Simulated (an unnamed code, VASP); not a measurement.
## Two plane-wave programs on SrAg2As2

Contents of INCAR:

```
  PREC = Accurate
  ENCUT = 630
  EDIFF = 1E-6
  ISMEAR = -5
  SIGMA = 0.1
  LREAL = False
  LASPH = True
  NELM = 120
  ALGO = Normal
  ISIF = 2
  LWAVE = False
  LCHARG = False
  GGA = PE
  NBANDS = 47
  GGA_COMPAT = False
```

File KPOINTS:

```
regular mesh
0
Gamma
  4 4 4
```

File POSCAR:

```
SrAg2As2
1.0
    0.0000000000      4.5074020000      0.0000000000
    4.5074020000      0.0000000000      0.0000000000
    2.2537010000      2.2537010000     -5.3924170000
As Ag Sr
2 2 1
Direct
    0.3890000000      0.3890000000      0.2220000000
    0.6110000000      0.6110000000      0.7780000000
    0.7500000000      0.2500000000      0.5000000000
    0.2500000000      0.7500000000      0.5000000000
    0.0000000000      0.0000000000      0.0000000000
```

Input for the unnamed code:

```yaml
crystal:
  lattice:
    - [0.0, 4.507402, 0.0]
    - [4.507402, 0.0, 0.0]
    - [2.253701, 2.253701, -5.392417]
  atoms:
    - { symbol: As, position: [0.389, 0.389, 0.222] }
    - { symbol: As, position: [0.611, 0.611, 0.778] }
    - { symbol: Ag, position: [0.75, 0.25, 0.5] }
    - { symbol: Ag, position: [0.25, 0.75, 0.5] }
    - { symbol: Sr, position: [0.0, 0.0, 0.0] }
  symmetry: { tolerance: 0.0003 }
kpoints:
  mp_grid: { grid: [4, 4, 4], shift: [0, 0, 0] }
magnetization:
  spin_polarized: false
scf:
  occupations: { method: tetrahedron }
hamiltonian:
  pseudopotentials: { kind: paw }
  xc: pbe
basis:
  ecutwfc: 420
output:
  forces: true
  stress: true
  eigenvalues: true
  write_density: true
  write_potential: true
  elf: true
  volumetric_format: npy
```

Alike in both runs: task single point; functional PBE; k mesh 4 × 4 × 4; occupations tetrahedron; no spin polarisation.

|  | VASP | unnamed code |
| --- | --- | --- |
| version | VASP 6.6.1 | unnamed code |
| potentials or method | VASP PAW PBE potentials, release 64 (As_d, Ag_sv_GW, Sr_sv) | PAW plane waves |
| plane-wave cutoff (eV) | 630 | 420 |
| valence electrons in the cell | 78 | 78 |

The unnamed code gave:

```
gap on the k mesh at the Fermi level (eV)                     : none
pressure (GPa)                                                : 3.1
traceless stress, the component that is largest in VASP (GPa) : 4.17
rms of the force components (eV/Å)                            : 0.283
```

Question: What did VASP give for the same quantities?

Answer: gap on the k mesh at the Fermi level (eV): none; pressure (GPa): 3.0; traceless stress, the component that is largest in VASP (GPa): 4.40; rms of the force components (eV/Å): 0.256.

Atom by atom the forces differ by 0.027 eV/Å (rms over components). A gap of «none» marks a metal or a gap that the smearing closes. The unnamed code's warnings: band table not solved further, tetrahedron derivatives may miss energy slope.

The k mesh is coarse, so the values compare programs but aren't converged.

Run times:

- unnamed code: 5.1 s of wall time on 1 thread of an Arm Neoverse V1, started by `dft run input.yaml --threads 1 --pin off --max-ram 2560MiB --backend cpu --events-out ev --progress --plain --runs-dir out`.

Each run was timed once on a host shared with other jobs, which can slow it. A run may also have computed things that aren't shown. The unnamed code was a development build. These times show the scale of the cost.
